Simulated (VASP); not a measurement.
# MgF2 (Fm-3m) in VASP: notebook, part 2 of 2

VASP 6.6.1.

**3. Single point, PBEsol (Hg replaced by Mg, lengths x 1.022, strained)**

Input file INCAR:

```
SYSTEM = MgF2
PREC = Accurate ; ENCUT = 600
EDIFF = 1E-6 ; ISMEAR = 0
SIGMA = 0.02 ; LREAL = .False.
LASPH = .True. ; NELM = 120
ALGO = Normal ; ISIF = 2
LWAVE = .False. ; LCHARG = .True.
GGA = PS ; LELF = .True.
LVHAR = .True. ; NBANDS = 15
GGA_COMPAT = .False.
```

Input file KPOINTS:

```
regular mesh
0
Gamma
  8 8 8
  0 0 0
```

Input file POSCAR:

```
MgF2
1.0
    0.0000000000      2.9216737146      2.9216737146
    2.9216737146      0.0000000000      2.9216737146
    2.9216737146      2.9216737146      0.0000000000
Mg F
1 2
Direct
    0.0000000000      0.0000000000      0.0000000000
    0.2500000000      0.2500000000      0.2500000000
    0.7500000000      0.7500000000      0.7500000000
```

Potentials or basis: VASP PAW PBE potentials, release 64 (Mg, F).

On the command line:

```
$ cat potpaw_PBE.64/Mg/POTCAR potpaw_PBE.64/F/POTCAR > POTCAR
$ mpirun -np 1 vasp_std > vasp.out
```

OUTCAR:

```text
SYSTEM = MgF2
   PREC = Accurate
   ENCUT = 600
   EDIFF = 1E-6
   ISMEAR = 0
   LREAL = .False.
   LASPH = .True.
   NELM = 120
   ISIF = 2
   GGA = PS

 ion  position               nearest neighbor table
   1  0.000  0.000  0.000-   3 2.53   3 2.53   3 2.53   2 2.53   2 2.53   2 2.53   3 2.53   2 2.53

   2  0.250  0.250  0.250-   1 2.53   1 2.53   1 2.53   1 2.53
   3  0.750  0.750  0.750-   1 2.53   1 2.53   1 2.53   1 2.53

  LATTYP: Found a face centered cubic cell.
 ALAT       =     5.8433474292

  Lattice vectors:

 A1 = (   0.0000000000,   2.9216737146,   2.9216737146)
 A2 = (   2.9216737146,   0.0000000000,   2.9216737146)
 A3 = (   2.9216737146,   2.9216737146,   0.0000000000)

Analysis of symmetry for initial positions (statically):
=====================================================================
 Subroutine PRICEL returns:
 Original cell was already a primitive cell.

 Routine SETGRP: Setting up the symmetry group for a
 face centered cubic supercell.

 Subroutine GETGRP returns: Found 48 space group operations
 (whereof 48 operations were pure point group operations)
 out of a pool of 48 trial point group operations.

The static configuration has the point symmetry O_h .

Analysis of symmetry for dynamics (positions and initial velocities):
=====================================================================
 Subroutine PRICEL returns:
 Original cell was already a primitive cell.

 Routine SETGRP: Setting up the symmetry group for a
 face centered cubic supercell.

 Subroutine GETGRP returns: Found 48 space group operations
 (whereof 48 operations were pure point group operations)
 out of a pool of 48 trial point group operations.

The dynamic configuration has the point symmetry O_h .

 Subroutine INISYM returns: Found 48 space group operations
 (whereof 48 operations are pure point group operations),
 and found     1 'primitive' translations

----------------------------------------------------------------------------------------

                                     Primitive cell

[... 120 lines left out ...]
   IVDW    =     0    specifies the selected vdW correction
   LEPSILON=     F    determine dielectric tensor
   LRPA    =     F    only Hartree local field effects (RPA)
 non-spin polarized calculation
 Gauss-broadening in eV      SIGMA  =   0.02
  energy-cutoff  :      600.00
  volume of cell :       49.88
 maximum number of plane-waves:      1687
 NGX is ok and might be reduce to    36
   NGX = 17   NGY = 17   NGZ = 17

 number of electron      16.0000007 magnetization

 Free energy of the ion-electron system (eV)
  ---------------------------------------------------
  ext. energy  EPLUGINS =         0.00000000
  ---------------------------------------------------
  free energy    TOTEN  =       -13.99662172 eV

  energy without entropy =      -13.99662172  energy(sigma->0) =      -13.99662172

 E-fermi :  -2.6310     XC(G=0):  -8.1392

 val. band max:       -2.7217095832   @ k =   0.5000   0.5000   0.0000
 cond. band min:       0.8709593818   @ k =   0.0000   0.0000   0.0000
 fundamental gap:      3.5926689650
 Fermi energy:        -2.6309932625

 k-point     1 :       0.0000    0.0000    0.0000
  band No.  band energies     occupation
      1     -22.1834      2.00000
      2     -21.6104      2.00000
      3      -4.0291      2.00000
      4      -4.0291      2.00000
      5      -4.0291      2.00000
      6      -3.0599      2.00000
      7      -3.0599      2.00000
      8      -3.0599      2.00000
      9       0.8710      0.00000
     10       8.8696      0.00000
     11       8.8696      0.00000
     12       8.8696      0.00000
     13      12.8154      0.00000
     14      12.8154      0.00000
[... 401 lines left out ...]
      2     -21.8741      2.00000
      3      -4.6612      2.00000
      4      -4.4486      2.00000
      5      -3.7540      2.00000
      6      -3.7449      2.00000
      7      -3.0853      2.00000
      8      -3.0485      2.00000
      9       4.5081      0.00000
     10       6.1246      0.00000
     11       8.4875      0.00000
     12       9.2601      0.00000
     13      10.7526      0.00000
     14      12.4872      0.00000
     15      15.0918      0.00000

 [... further k-points ...]
[... 5 lines left out ...]
  --------------------------------------------------------------------------------------
  -------------------------------------------------------------------------------------
  Total       -6.1922761     -6.1922761     -6.1922761      0.0000000     -0.0000000      0.0000000
  in kB     -198.9004458   -198.9004458   -198.9004458      0.0000000     -0.0000000      0.0000000
  external PRESSURE =    -198.9004458 kB  Pullay stress =       0.0000000 kB

 VOLUME and BASIS-vectors are now :
 -----------------------------------------------------------------------------
  energy-cutoff  :      600.00
  volume of cell :       49.88
      direct lattice vectors                 reciprocal lattice vectors
     0.000000000  2.921673715  2.921673715    -0.171134784  0.171134784  0.171134784
     2.921673715  0.000000000  2.921673715     0.171134784 -0.171134784  0.171134784
     2.921673715  2.921673715  0.000000000     0.171134784  0.171134784 -0.171134784

 POSITION                                       TOTAL-FORCE (eV/Angst)
 -----------------------------------------------------------------------------------
      0.00000      0.00000      0.00000        -0.000000     -0.000000     -0.000000
      1.46084      1.46084      1.46084         0.000000      0.000000      0.000000
      4.38251      4.38251      4.38251        -0.000000     -0.000000     -0.000000
 -----------------------------------------------------------------------------------
    total drift:                                0.000000      0.000000      0.000000

  FREE ENERGIE OF THE ION-ELECTRON SYSTEM (eV)
  ---------------------------------------------------
  free  energy   TOTEN  =       -13.9966217230 eV

  energy  without entropy=      -13.9966217230  energy(sigma->0) =      -13.99662172
```

stdout:

```text
POSCAR found type information on POSCAR MgF
 POSCAR found :  2 types and       3 ions
 scaLAPACK will be used
 -----------------------------------------------------------------------------
|                                                                             |
|                                                                             |
|     You enforced a specific xc type in the INCAR file but a different       |
|     I HOPE YOU KNOW WHAT YOU ARE DOING!                                     |
|                                                                             |
 -----------------------------------------------------------------------------

 LDA part: xc-table for (Slater+PW92), standard interpolation
 POSCAR, INCAR and KPOINTS ok, starting setup
 FFT: planning ... GRIDC
 FFT: planning ... GRID_SOFT
 FFT: planning ... GRID
 WAVECAR not read
 entering main loop
```

It took 46 s on 1 thread of Intel Xeon 8259CL, shared host; peak memory 0.21 GiB.

Results:

```
Free energy            : -13.9966 eV
Pressure               : -19.9 GPa
Band gap on the k mesh : 3.59 eV (least direct gap 3.93 eV)
```

Caveat: the cell differs from its parent crystal (Hg replaced by Mg, lengths x 1.022, strained); the cell stands under tension; the PAW data sets were made with another functional, which shifts forces and pressure a little.
